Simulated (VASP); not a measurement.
RaCl2, 3 atoms in the cell. The structure is trigonal, space group R-3m (No. 166). The conventional cell has a = 4.917 Å, b = 4.917 Å, c = 22.794 Å, α = 90.00°, β = 90.00°, γ = 120.00°. Within 4.1 Å of Ra (site symmetry -3m) lie 6 Cl at 3.13 Å. Cl (site symmetry 3m) has 3 Ra at 3.13 Å and 3 Cl at 3.89 Å within 4.1 Å. 

```yaml
Program: VASP 6.6.1
Task: relaxation of shape and atoms at fixed volume
Functional: PBEsol
Potentials_or_basis: VASP PAW PBE potentials, release 64 (Ra_sv, Cl)
Cutoff: 600 eV
k_mesh: 6 × 6 × 6
Occupations: gaussian, width 0.05 eV
Spin: no spin polarisation
Dipole_correction: no
Further_INCAR_settings: ALGO = Fast; EDIFF = 1e-06; IBRION = 2; EDIFFG = -0.01; NSW = 60; ISIF = 4
```

Potentials or basis: VASP PAW PBE potentials, release 64 (Ra_sv, Cl).

Command:

```console
$ cat potpaw_PBE.64/Ra_sv/POTCAR potpaw_PBE.64/Cl/POTCAR > POTCAR
$ mpirun -np 1 vasp_std > vasp.out
```

Hardware: 1 thread of AMD EPYC 9R45 96-Core Processor (Zen 5), with other jobs on the host.

Q: Estimate the wall time of this run.

A: Wall time 5.3 min on 1 thread of AMD EPYC 9R45 96-Core Processor (Zen 5), with other jobs on the host, peak memory 0.74 GiB. Counts: scf iterations 20, k points 32, ion steps 1.
